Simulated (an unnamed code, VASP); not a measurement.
One calculation of HfO2, two programs

POSCAR

```
HfO2
1.0
    4.8135329900      0.0000000000      0.0000000000
    0.0000000000      4.8135329900      0.0000000000
    0.0000000000      0.0000000000      3.2054154100
Hf O
2 4
Direct
    0.5000000000      0.5000000000      0.5000000000
    0.0000000000      0.0000000000      0.0000000000
    0.8050448800      0.1949551200      0.5000000000
    0.6949551200      0.6949551200      0.0000000000
    0.3050448800      0.3050448800      0.0000000000
    0.1949551200      0.8050448800      0.5000000000
```

Contents of INCAR.step1:

```
PREC = Accurate ; ENCUT = 520
EDIFF = 1E-5 ; ISMEAR = 0
SIGMA = 0.01 ; LREAL = False
LASPH = True ; NELM = 100
ALGO = Normal ; ISIF = 2
LWAVE = True ; LCHARG = False
GGA = PE ; NBANDS = 31
KPAR = 4
```

Contents of INCAR.step2:

```
PREC = Accurate ; ENCUT = 520
EDIFF = 1E-6 ; ISMEAR = 0
SIGMA = 0.01 ; LREAL = False
LASPH = True ; NELM = 100
ALGO = Normal ; ISIF = 2
LWAVE = False ; LCHARG = False
GGA = PE ; LHFCALC = True
AEXX = 0.25 ; PRECFOCK = Fast
ISTART = 1 ; NBANDS = 31
KPAR = 4
```

The input KPOINTS:

```
regular mesh
0
Gamma
  4 4 6
```

The input input:

```
crystal:
  lattice:
    - [4.81353299, 0.0, 0.0]
    - [0.0, 4.81353299, 0.0]
    - [0.0, 0.0, 3.20541541]
  atoms:
    - { symbol: Hf, position: [0.5, 0.5, 0.5] }
    - { symbol: Hf, position: [0.0, 0.0, 0.0] }
    - { symbol: O, position: [0.80504488, 0.19495512, 0.5] }
    - { symbol: O, position: [0.69495512, 0.69495512, 0.0] }
    - { symbol: O, position: [0.30504488, 0.30504488, 0.0] }
    - { symbol: O, position: [0.19495512, 0.80504488, 0.5] }
kpoints:
  mp_grid: { grid: [4, 4, 6] }
  band_path:
    path:
      - [0.0, 0.0, 0.0]
      - [0.0, 0.5, 0.0]
      - [0.5, 0.5, 0.0]
      - [0.0, 0.0, 0.5]
      - [0.0, 0.5, 0.5]
      - [0.5, 0.5, 0.5]
    npoints: 1
hamiltonian:
  xc: pbe0
scf:
  occupations: { method: fixed }
  n_extra_bands: 5
output:
  forces: true
  stress: true
  eigenvalues: true
```

Alike in both runs: functional PBE0; k mesh 4 × 4 × 6; no spin polarisation.

```csv
,VASP,unnamed code
version,VASP 6.6.1,unnamed code
potentials or method,"VASP PAW PBE potentials, release 64 (Hf_pv, O)",unnamed-code PAW
plane-wave cutoff (eV),520,420
occupations,"gaussian, width 0.01 eV",fixed
valence electrons in the cell,44,76
task,single point,band structure
```

```tsv
	VASP	unnamed code	unnamed code less VASP
gap on the k mesh at the Fermi level (eV)	6.36	6.46	+0.103
least direct gap on the mesh (eV)	6.36	6.46	+0.103
pressure (GPa)	-0.3	3.9	+4.19
traceless stress, the component that is largest in VASP (GPa)	-0.19	0.73	+0.918
rms of the force components (eV/Å)	0.034	0.008	-0.0258
```

Atom by atom the forces differ by 0.026 eV/Å (rms over components). VASP's potentials hold 44 valence electrons a cell and the unnamed code's 76, so a difference there can come from the potentials and not from the codes.

Spin-orbit coupling is off throughout.

Cost of the runs:

|  | VASP | unnamed code |
| --- | --- | --- |
| wall time | not given | 48 s |
| run on | 4 cores (one MPI rank each) | 2 threads |
| processor | Intel Xeon 6975P-C (Granite Rapids) | AMD EPYC 7R13 (Zen 3) |
| GPUs | none | 1 NVIDIA H100 GPU |
| launch command | `mpirun -np 4 vasp_std > vasp.out` | not recorded |

Each run was timed once on a host shared with other jobs, which can slow it. A run may also have computed things that aren't shown. The unnamed code was a development build.
